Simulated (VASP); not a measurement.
Set up this calculation in VASP 6.6.1, as the native input.

| Item | Value |
| --- | --- |
| Task | single point |
| Functional | r2SCAN |
| Potentials or basis | VASP PAW PBE potentials, release 64 (Hf_pv) |
| Cutoff | 520 eV |
| k mesh | 16 × 16 × 10 |
| Occupations | gaussian, width 0.05 eV |
| Spin | no spin polarisation |
| Dipole correction | no |
| Further INCAR settings | ALGO = Normal; EDIFF = 1e-06; NBANDS = 17 |

Crystal: Hf.

```xyz
2
Lattice="3.1547 0.0000 0.0000 -1.5773 2.7320 0.0000 0.0000 0.0000 4.9827" Properties=species:S:1:pos:R:3 pbc="T T T"
Hf    0.0000    1.8213    1.2457
Hf    1.5773    0.9107    3.7370
```

The input as run:

POSCAR

```
Hf
1.0
    3.1546607501      0.0000000000      0.0000000000
   -1.5773303751      2.7320163499      0.0000000000
    0.0000000000      0.0000000000      4.9826833600
Hf
2
Direct
    0.3333333333      0.6666666667      0.2500000000
    0.6666666667      0.3333333333      0.7500000000
```

INCAR.step1

```
SYSTEM = Hf
ALGO     = Normal         ! electronic algorithm
EDIFF    = 1E-4           ! SCF threshold, eV
ENCUT    = 520            ! plane-wave cutoff, eV
GGA      = PE             ! functional
ISMEAR   = 0              ! smearing method
LASPH    = .TRUE.         ! aspherical terms in the spheres
LCHARG   = .FALSE.        ! write CHGCAR
LREAL    = .FALSE.        ! projectors in reciprocal space
LWAVE    = .TRUE.         ! write WAVECAR
NBANDS   = 17             ! bands
NELM     = 100            ! most SCF steps
PREC     = Accurate       ! precision mode
SIGMA    = 0.05           ! smearing width, eV
```

INCAR.step2

```
SYSTEM = Hf
ALGO     = Normal         ! electronic algorithm
EDIFF    = 1E-6           ! SCF threshold, eV
ENCUT    = 520            ! plane-wave cutoff, eV
ISIF     = 2              ! what is computed and relaxed
ISMEAR   = 0              ! smearing method
ISTART   = 1            
LASPH    = .TRUE.         ! aspherical terms in the spheres
LCHARG   = .FALSE.        ! write CHGCAR
LMIXTAU  = .TRUE.       
LREAL    = .FALSE.        ! projectors in reciprocal space
LWAVE    = .FALSE.        ! write WAVECAR
METAGGA  = R2SCAN         ! meta-GGA
NBANDS   = 17             ! bands
NELM     = 100            ! most SCF steps
PREC     = Accurate       ! precision mode
SIGMA    = 0.05           ! smearing width, eV
```

KPOINTS

```
k-points
0
G
  16 16 10
  0 0 0
```

Potentials or basis: VASP PAW PBE potentials, release 64 (Hf_pv).

Run with:

```bash
$ cat potpaw_PBE.64/Hf_pv/POTCAR > POTCAR
$ cp INCAR.step1 INCAR
$ mpirun -np 1 vasp_std > vasp.out
$ cp INCAR.step2 INCAR
$ mpirun -np 1 vasp_std > vasp.out
```

Results of the run:

```
Pressure               : 4.3 GPa
Band gap on the k mesh : zero (bands 10 and 11 overlap by 1.80 eV)
```

Caveat: the cell stands under pressure; the PAW data sets were made with another functional, which shifts forces and pressure a little; spin-orbit coupling is left out, which moves the levels of the heavy elements.

It took 4.6 min on 1 thread of Intel(R) Xeon(R) Platinum 8488C (Sapphire Rapids) (shared host), peak memory 0.25 GiB.
